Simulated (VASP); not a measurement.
# TiTe2 (P-3m1) in VASP: relaxation of shape and atoms at fixed volume with PBE+D3(BJ)

Aim: the relaxation of shape and atoms at fixed volume of TiTe2 with PBE+D3(BJ).

Everything below comes from runs of VASP 6.6.1. Logs are shortened: lines on timing, memory, paths and dates and some standing lists are left out, and cuts for length are marked.

**1. The cell of the first run**

The structure is trigonal, space group P-3m1 (No. 164). Conventional cell: a = 3.784 Å, b = 3.784 Å, c = 6.643 Å, α = 90.00°, β = 90.00°, γ = 120.00°. Within 3.8 Å of Ti (site symmetry -3m) lie 6 Te at 2.79 Å and 6 Ti at 3.78 Å. Te (site symmetry 3m) has 3 Ti at 2.79 Å and 9 Te at 3.78 to 3.84 Å within 3.9 Å.

**2. Relaxation of shape and atoms at fixed volume, PBE+D3(BJ) (27.45 Å³/atom)**

The input, INCAR:

```
PREC = Accurate
ENCUT = 500
EDIFF = 1E-7
ISMEAR = 1
SIGMA = 0.2
LREAL = F
LASPH = T
NELM = 120
ALGO = Normal
ISIF = 4
LWAVE = F
LCHARG = F
GGA = PE
IVDW = 12
IBRION = 2
NSW = 50
EDIFFG = -0.01
GGA_COMPAT = F
NELMIN = 4
```

The input, KPOINTS:

```
Automatic mesh
0
Gamma
  15 15 8
```

The input, POSCAR:

```
TiTe2
1.0
    3.7837209827      0.0000000000      0.0000000000
   -1.8918604914      3.2767984919      0.0000000000
    0.0000000000      0.0000000000      6.6428288959
Ti Te
1 2
Direct
    0.0000000000      0.0000000000      0.0000000000
    0.6666666667      0.3333333333      0.2624399866
    0.3333333333      0.6666666667      0.7375600134
```

Potentials or basis: VASP PAW PBE potentials, release 64 (Ti_sv, Te).

Run with:

```bash
$ cat potpaw_PBE.64/Ti_sv/POTCAR potpaw_PBE.64/Te/POTCAR > POTCAR
$ mpirun -np 1 vasp_std > vasp.out
```

OUTCAR:

```text
PREC = Accurate
   ENCUT = 500
   EDIFF = 1E-7
   ISMEAR = 1
   LREAL = F
   LASPH = T
   NELM = 120
   ISIF = 4
   GGA = PE
   IVDW = 12
   IBRION = 2
   NSW = 50
   EDIFFG = -0.01
   NELMIN = 4
 IVDW          = 12

 ion  position               nearest neighbor table
   1  0.000  0.000  0.000-   2 2.79   3 2.79   2 2.79   3 2.79   2 2.79   3 2.79
   2  0.667  0.333  0.262-   1 2.79   1 2.79   1 2.79
   3  0.333  0.667  0.738-   1 2.79   1 2.79   1 2.79

  LATTYP: Found a hexagonal cell.
 ALAT       =     3.7837209827
 C/A-ratio  =     1.7556339186

  Lattice vectors:

 A1 = (   3.7837209827,   0.0000000000,   0.0000000000)
 A2 = (  -1.8918604914,   3.2767984919,   0.0000000000)
 A3 = (   0.0000000000,   0.0000000000,   6.6428288959)

Analysis of symmetry for initial positions (statically):
=====================================================================
 Subroutine PRICEL returns:
 Original cell was already a primitive cell.

 Routine SETGRP: Setting up the symmetry group for a
 hexagonal supercell.

 Subroutine GETGRP returns: Found 12 space group operations
 (whereof 12 operations were pure point group operations)
 out of a pool of 24 trial point group operations.

The static configuration has the point symmetry D_3d.

Analysis of symmetry for dynamics (positions and initial velocities):
=====================================================================
 Subroutine PRICEL returns:
 Original cell was already a primitive cell.

 Routine SETGRP: Setting up the symmetry group for a
 hexagonal supercell.

 Subroutine GETGRP returns: Found 12 space group operations
 (whereof 12 operations were pure point group operations)
 out of a pool of 24 trial point group operations.

The dynamic configuration has the point symmetry D_3d.

 Subroutine INISYM returns: Found 12 space group operations
 (whereof 12 operations are pure point group operations),
 and found     1 'primitive' translations

----------------------------------------------------------------------------------------

                                     Primitive cell

  volume of cell :      82.3611

  direct lattice vectors                    reciprocal lattice vectors
     3.783720983  0.000000000  0.000000000     0.264290101  0.152587961  0.000000000
    -1.891860491  3.276798492  0.000000000     0.000000000  0.305175922  0.000000000
     0.000000000  0.000000000  6.642828896     0.000000000  0.000000000  0.150538275

  length of vectors
     3.783720983  3.783720983  6.642828896     0.305175922  0.305175922  0.150538275

  position of ions in fractional coordinates (direct lattice)
     0.000000000  0.000000000  0.000000000
     0.666666667  0.333333333  0.262439987
     0.333333333  0.666666667  0.737560013

  ion indices of the primitive-cell ions
   primitive index   ion index
                 1           1
                 2           2
                 3           3

----------------------------------------------------------------------------------------

 KPOINTS: Automatic mesh

Automatic generation of k-mesh.
 Grid dimensions read from file:
 generate k-points for:   15   15    8

 Generating k-lattice:

  Cartesian coordinates                     Fractional coordinates (reciprocal lattice)
     0.017619340  0.010172531  0.000000000     0.066666667  0.000000000  0.000000000
     0.000000000  0.020345061  0.000000000     0.000000000  0.066666667  0.000000000
     0.000000000  0.000000000  0.018817284     0.000000000  0.000000000  0.125000000

  Length of vectors
     0.020345061  0.020345061  0.018817284

  Shift w.r.t. Gamma in fractional coordinates (k-lattice)
     0.000000000  0.000000000  0.000000000

 Subroutine IBZKPT returns following result:
 ===========================================

 Found    192 irreducible k-points:

 Following reciprocal coordinates:
            Coordinates               Weight
  0.000000  0.000000  0.000000      1.000000
  0.066667  0.000000  0.000000      6.000000
  0.133333  0.000000  0.000000      6.000000
  0.200000  0.000000  0.000000      6.000000
  0.266667  0.000000  0.000000      6.000000
  0.333333  0.000000  0.000000      6.000000
[... 16 lines left out ...]
  0.333333  0.200000  0.000000     12.000000
  0.400000  0.200000  0.000000      6.000000
 [... further k-points ...]
   k-points           NKPTS =    192   k-points in BZ     NKDIM =    192   number of bands    NBANDS=     16
   number of dos      NEDOS =    301   number of ions     NIONS =      3
   total plane-waves  NPLWV =  37632
   dimension x,y,z NGX =    28 NGY =   28 NGZ =   48
   dimension x,y,z NGXF=    56 NGYF=   56 NGZF=   96
   ions per type =               1   2
   NGX,Y,Z   is equivalent  to a cutoff of  12.30, 12.30, 12.01 a.u.
   NGXF,Y,Z  is equivalent  to a cutoff of  24.60, 24.60, 24.03 a.u.
 SYSTEM =  unknown system
   PREC   = accura    normal or accurate (medium, high low for compatibility)
   ISTART =      0    job   : 0-new  1-cont  2-samecut
   ICHARG =      2    charge: 1-file 2-atom 10-const
   ISPIN  =      1    spin polarized calculation?
   LNONCOLLINEAR =      F non collinear calculations
   LSORBIT =      F    spin-orbit coupling
   LASPH  =      T    aspherical Exc in radial PAW
   ENCUT  =  500.0 eV  36.75 Ry    6.06 a.u.   6.90  6.90 12.11*2*pi/ulx,y,z
   NELM   =    120;   NELMIN=  4; NELMDL= -5     # of ELM steps
   EDIFF  = 0.1E-06   stopping-criterion for ELM
   LREAL  =      F    real-space projection
   EDIFFG = -.1E-01   stopping-criterion for IOM
   NSW    =     50    number of steps for IOM
   IBRION =      2    ionic relax: 0-MD 1-quasi-New 2-CG
   NFREE  =      1    steps in history (QN), initial steepest desc. (CG)
   ISIF   =      4    stress and relaxation
   ISYM   =      2    0-nonsym 1-usesym 2-fastsym
   POTIM  = 0.5000    time-step for ionic-motion
   TEBEG  =    0.0;   TEEND  =   0.0 temperature during run
   PSTRESS=    0.0 pullay stress
   NELECT =      24.0000    total number of electrons
   NUPDOWN=      -1.0000    fix difference up-down
   EMIN   =  10.00;   EMAX   =-10.00  energy-range for DOS
   EFERMI =   0.00;   METHOD = LEGACY
   ISMEAR =     1;   SIGMA  =   0.20  broadening in eV -4-tet -1-fermi 0-gaus
   EFERMI_NEDOS =   21; number of points for ismear=-14 and -15
   IALGO  =     38    algorithm
   IMIX   =      4    mixing-type and parameters
     AMIX     =   0.40;   BMIX     =  1.00
     AMIX_MAG =   1.60;   BMIX_MAG =  1.00
  volume/ion in A,a.u.               =      27.45       185.27
  Fermi-wavevector in a.u.,A,eV,Ry     =   1.085354  2.051021 16.027562  1.177993
  Thomas-Fermi vector in A             =   2.221465
   LORBIT       =      0    0 simple, 1 ext, 2 COOP (PROOUT), +10 PAW based schemes
   GGA     = PE    functional components
   LHFCALC =     F    Hartree Fock is set to
   AEXX    =    0.0000 exact exchange contribution
   IVDW    =    12    specifies the selected vdW correction
   LEPSILON=     F    determine dielectric tensor
   LRPA    =     F    only Hartree local field effects (RPA)
 conjugate gradient relaxation of ions
 non-spin polarized calculation
 Methfessel and Paxton  Order N= 1 SIGMA  =   0.20
  energy-cutoff  :      500.00
  volume of cell :       82.36
 maximum number of plane-waves:      2106
   NGX = 13   NGY = 13   NGZ = 25

--------------------------------------- Ionic step        1  -------------------------------------------

 number of electron      23.9999999 magnetization

 Free energy of the ion-electron system (eV)
  ---------------------------------------------------
  ext. energy  EPLUGINS =         0.00000000
  ---------------------------------------------------
  free energy    TOTEN  =       -16.20693238 eV

  energy without entropy =      -16.20843282  energy(sigma->0) =      -16.20743252

------------------------ aborting loop because EDIFF is reached ----------------------------------------

 Edisp (eV)   -1.43721

 E8    (eV) :    -0.6668

  FORCE on cell =-STRESS in cart. coord.  units (eV):
  Direction    XX          YY          ZZ          XY          YZ          ZX
  --------------------------------------------------------------------------------------
  -------------------------------------------------------------------------------------
  Total      -1.77962    -1.77962    -1.82960     0.00000     0.00000     0.00000
  in kB     -34.61918   -34.61918   -35.59138     0.00000     0.00000     0.00000
  external pressure =      -34.94 kB  Pullay stress =        0.00 kB
[... 186 lines left out ...]
  energy  without entropy=      -17.6524294452  energy(sigma->0) =      -17.65140201

--------------------------------------- Ionic step        6  -------------------------------------------

 number of electron      23.9999997 magnetization

 Free energy of the ion-electron system (eV)
  ---------------------------------------------------
  ext. energy  EPLUGINS =         0.00000000
  ---------------------------------------------------
  free energy    TOTEN  =       -16.21494898 eV

  energy without entropy =      -16.21619282  energy(sigma->0) =      -16.21536359

 E-fermi :   6.5403     XC(G=0):  -9.7174

 val. band max:        6.5373446571   @ k =   0.4000   0.0000   0.0000
 cond. band min:       6.5435927434   @ k =   0.2667   0.0000   0.1250
 fundamental gap:      0.0062480863
 Fermi energy:         6.5403440950

 k-point     1 :       0.0000    0.0000    0.0000
  band No.  band energies     occupation
      1     -50.9828      2.00000
      2     -27.2371      2.00000
      3     -27.2371      2.00000
      4     -27.1973      2.00000
      5      -5.7849      2.00000
      6      -4.4748      2.00000
[... 8 lines left out ...]
     15       7.6281     -0.00000
     16       9.6391     -0.00000
[... 420 lines left out ...]
  band No.  band energies     occupation
      1     -50.9795      2.00000
      2     -27.2744      2.00000
      3     -27.2562      2.00000
      4     -27.1868      2.00000
      5      -3.9221      2.00000
      6      -3.8086      2.00000
[... 8 lines left out ...]
     15       7.9176     -0.00000
     16       8.6766     -0.00000

 [... further k-points ...]

------------------------ aborting loop because EDIFF is reached ----------------------------------------

 Edisp (eV)   -1.43687

 E8    (eV) :    -0.6666

  FORCE on cell =-STRESS in cart. coord.  units (eV):
  Direction    XX          YY          ZZ          XY          YZ          ZX
  --------------------------------------------------------------------------------------
  -------------------------------------------------------------------------------------
  Total      -1.26420    -1.26420    -1.23374     0.00000    -0.00000     0.00000
  in kB     -24.59251   -24.59251   -24.00000     0.00000    -0.00000     0.00000
  external pressure =      -24.40 kB  Pullay stress =        0.00 kB
[... 18 lines left out ...]
  FREE ENERGIE OF THE ION-ELECTRON SYSTEM (eV)
  ---------------------------------------------------
  free  energy   TOTEN  =       -17.6518168688 eV

  energy  without entropy=      -17.6530607122  energy(sigma->0) =      -17.65223148

 reached required accuracy - stopping structural energy minimisation
```

Wall time 15 min (1 thread of Oxide Virtual Turin-like, shared host); peak memory 0.36 GiB.

Results:

```
Free energy                : -17.6518 eV
Energy gained by relaxing  : 2.6 meV/atom
Ionic steps                : 6
Pressure after relaxing    : -2.4 GPa
Band gap on the k mesh     : zero (bands 12 and 13 overlap by 0.66 eV)
Dispersion energy per atom : -0.479 eV
```

The path:
| step | energy change (eV) | largest force (eV/Å) | pressure (GPa) | volume (Å³) |
| --- | --- | --- | --- | --- |
| 1 | 0.0000 | 0.2303 | -3.49 | 82.36 |
| 2 | -0.0040 | 0.1295 | -3.14 | 82.36 |
| 3 | -0.0057 | 0.0166 | -2.73 | 82.36 |
| 4 | -0.0057 | 0.0073 | -2.69 | 82.36 |
| 5 | -0.0067 | 0.0040 | -2.61 | 82.36 |
| 6 | -0.0077 | 0.0010 | -2.44 | 82.36 |

Final structure:
```
Ti Te
1.0
     3.76415    0.00000    0.00000
    -1.88208    3.25985    0.00000
     0.00000    0.00000    6.71207
Ti Te
1 2
Direct
  0.00000 0.00000 0.00000
  0.66667 0.33333 0.25738
  0.33333 0.66667 0.74262
```

Caveat: spin-orbit coupling is left out, which moves the levels of the heavy elements.
